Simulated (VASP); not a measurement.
# Pb (P6_3/mmc) in VASP: notebook, part 2 of 2

VASP 6.6.1. The steps go on from the part before.

## (3) Single point, PBE (strained)

The input, INCAR:

```
SYSTEM = Pb
ALGO = Fast
EDIFF = 1E-6
ENCUT = 520
GGA = PE
ISIF = 2
ISMEAR = 0
LASPH = .True.
LCHARG = .True.
LELF = .True.
LREAL = .False.
LVHAR = .True.
LWAVE = .False.
NBANDS = 36
NELM = 100
PREC = Accurate
SIGMA = 0.1
```

The input, KPOINTS:

```
k-points
0
Gamma
  15 15 4
  0 0 0
```

The input, POSCAR:

```
Pb
1.0
    3.5721917909      0.0000000000      0.0000000000
   -1.7860958954      3.0936088381      0.0000000000
    0.0000000000      0.0000000000     11.4788036142
Pb
4
Direct
    0.0000000000      0.0000000000      0.0000000000
    0.3333333300      0.6666666700      0.2500000000
    0.0000000000      0.0000000000      0.5000000000
    0.6666666700      0.3333333300      0.7500000000
```

Potentials or basis: VASP PAW PBE potentials, release 64 (Pb_d).

Run with:

```console
cat potpaw_PBE.64/Pb_d/POTCAR > POTCAR
mpirun -np 1 vasp_std > vasp.out
```

It took 13 min on 1 thread of Intel Xeon 8259CL, shared host; peak memory 0.42 GiB.

Results (log left out):

```
Free energy            : -14.2394 eV
Pressure               : 0.3 GPa
Band gap on the k mesh : zero (bands 28 and 29 overlap by 7.20 eV)
```

Stress tensor (GPa, compression positive):
```
-0.02  0.00  0.00
 0.00 -0.02  0.00
 0.00  0.00  0.94
```

Levels at points of the mesh, in eV from the Fermi level:
```csv
k point,band 24,band 25,band 26,band 27,band 28,band 29,band 30,band 31,band 32,band 33
"(0.00, 0.00, 0.00)",-7.95,-3.94,0.87,0.87,5.17,5.17,5.94,5.94,5.99,5.99
"(0.00, 0.00, 0.50)",-8.93,-2.33,-2.33,4.64,4.64,5.39,5.39,5.39,5.39,6.62
```

Caveat: the cell differs from its parent crystal (strained); spin-orbit coupling is left out, which moves the levels of the heavy elements.

## (4) Single point, PBE (strained)

The input, INCAR:

```
PREC     = Accurate       # precision mode
ENCUT    = 520            # plane-wave cutoff, eV
EDIFF    = 1E-6           # SCF threshold, eV
ISMEAR   = 0              # smearing method
SIGMA    = 0.1            # smearing width, eV
LREAL    = F              # projectors in reciprocal space
LASPH    = T              # aspherical terms in the spheres
NELM     = 80             # most SCF steps
ALGO     = Fast           # electronic algorithm
ISIF     = 2              # what is computed and relaxed
LWAVE    = F              # write WAVECAR
LCHARG   = F              # write CHGCAR
GGA      = PE             # functional
NBANDS   = 36             # bands
```

The input, KPOINTS:

```
Automatic mesh
0
Gamma
  15 15 4
```

The input, POSCAR:

```
Pb
1.0
    3.6722837893      0.0000000000      0.0000000000
   -1.8361418946      3.1802910515      0.0000000000
    0.0000000000      0.0000000000     11.6328398545
Pb
4
Direct
    0.0000000000      0.0000000000      0.0000000000
    0.3333333300      0.6666666700      0.2500000000
    0.0000000000      0.0000000000      0.5000000000
    0.6666666700      0.3333333300      0.7500000000
```

Potentials or basis: VASP PAW PBE potentials, release 64 (Pb_d).

Run with:

```console
cat potpaw_PBE.64/Pb_d/POTCAR > POTCAR
mpirun -np 1 vasp_std > vasp.out
```

OUTCAR:

```text
PREC = Accurate
   ENCUT = 520
   EDIFF = 1E-6
   ISMEAR = 0
   LREAL = F
   LASPH = T
   NELM = 80
   ISIF = 2
   GGA = PE

 ion  position               nearest neighbor table
   1  0.000  0.000  0.000-   2 3.60   4 3.60   4 3.60   2 3.60   4 3.60   2 3.60
   2  0.333  0.667  0.250-   1 3.60   3 3.60   1 3.60   3 3.60   1 3.60   3 3.60
   3  0.000  0.000  0.500-   2 3.60   4 3.60   4 3.60   2 3.60   4 3.60   2 3.60
   4  0.667  0.333  0.750-   1 3.60   3 3.60   1 3.60   3 3.60   1 3.60   3 3.60

  LATTYP: Found a hexagonal cell.
 ALAT       =     3.6722837893
 C/A-ratio  =     3.1677398921

  Lattice vectors:

 A1 = (   3.6722837893,   0.0000000000,   0.0000000000)
 A2 = (  -1.8361418946,   3.1802910515,   0.0000000000)
 A3 = (   0.0000000000,   0.0000000000,  11.6328398545)

Analysis of symmetry for initial positions (statically):
=====================================================================
 Subroutine PRICEL returns:
 Original cell was already a primitive cell.

 Routine SETGRP: Setting up the symmetry group for a
 hexagonal supercell.

[... 172 lines left out ...]
  energy without entropy =      -14.16820562  energy(sigma->0) =      -14.17338441

 E-fermi :   6.0727     XC(G=0):  -9.6535

 val. band max:        6.0704919086   @ k =   0.3333   0.3333   0.2500
 cond. band min:       6.0807593037   @ k =   0.2667   0.0000   0.5000
 fundamental gap:      0.0102673951
 Fermi energy:         6.0726995157

 k-point     1 :       0.0000    0.0000    0.0000
  band No.  band energies     occupation
      1     -10.9448      2.00000
      2     -10.9380      2.00000
      3     -10.9380      2.00000
      4     -10.9356      2.00000
      5     -10.9356      2.00000
      6     -10.9328      2.00000
[... 925 lines left out ...]
     35       9.6018      0.00000
     36      10.4338      0.00000

 [... further k-points ...]

------------------------ aborting loop because EDIFF is reached ----------------------------------------

  FORCE on cell =-STRESS in cart. coord.  units (eV):
  Direction    XX          YY          ZZ          XY          YZ          ZX
  --------------------------------------------------------------------------------------
  -------------------------------------------------------------------------------------
  Total       -2.1168414     -2.1168414     -1.1037316     -0.0000000      0.0000000      0.0000000
  in kB      -24.9637633    -24.9637633    -13.0162300     -0.0000000      0.0000000      0.0000000
  external PRESSURE =     -20.9812522 kB  Pullay stress =       0.0000000 kB

 VOLUME and BASIS-vectors are now :
 -----------------------------------------------------------------------------
  energy-cutoff  :      520.00
  volume of cell :      135.86
      direct lattice vectors                 reciprocal lattice vectors
     3.672283789  0.000000000  0.000000000     0.272310109  0.157218315  0.000000000
    -1.836141895  3.180291051  0.000000000     0.000000000  0.314436630  0.000000000
     0.000000000  0.000000000 11.632839855     0.000000000  0.000000000  0.085963532

 POSITION                                       TOTAL-FORCE (eV/Angst)
 -----------------------------------------------------------------------------------
      0.00000      0.00000      0.00000         0.000000      0.000000      0.000000
     -0.00000      2.12019      2.90821         0.000000     -0.000000      0.000000
      0.00000      0.00000      5.81642         0.000000      0.000000      0.000000
      1.83614      1.06010      8.72463        -0.000000      0.000000     -0.000000
 -----------------------------------------------------------------------------------
    total drift:                               -0.000000      0.000000      0.000000

  FREE ENERGIE OF THE ION-ELECTRON SYSTEM (eV)
  ---------------------------------------------------
  free  energy   TOTEN  =       -14.1785632044 eV

  energy  without entropy=      -14.1682056152  energy(sigma->0) =      -14.17338441
```

Wall time 15 min (1 thread of Intel Xeon 8259CL, shared host); peak memory 0.43 GiB.

What came out:

* Free energy: -14.1786 eV
* Pressure: -2.1 GPa
* Band gap on the k mesh: zero (bands 28 and 29 overlap by 6.55 eV)

Stress tensor (GPa, compression positive):
```
-2.50  0.00  0.00
 0.00 -2.50  0.00
 0.00  0.00 -1.30
```

Caveat: the cell differs from its parent crystal (strained); spin-orbit coupling is left out, which moves the levels of the heavy elements.

## (5) The runs side by side

| cell | gap on the mesh (eV) | pressure (GPa) |
| --- | --- | --- |
| a = 3.680, b = 3.680, c = 11.657 Å, angles 90.0, 90.0, 120.0°, 4 atoms | none | -2.3 |
| a = 3.572, b = 3.572, c = 11.479 Å, angles 90.0, 90.0, 120.0°, 4 atoms | none | 0.3 |
| a = 3.672, b = 3.672, c = 11.633 Å, angles 90.0, 90.0, 120.0°, 4 atoms | none | -2.1 |

Alike in all rows: task single point; level PBE; potentials or basis VASP PAW PBE potentials, release 64 (Pb_d); no spin polarisation; k mesh 15 × 15 × 4; cutoff (eV) 520; smearing gaussian 0.1 eV.

Caveats: spin-orbit coupling is left out, which moves the levels of the heavy elements.

Absolute energies hang on the potentials; compare differences alone.
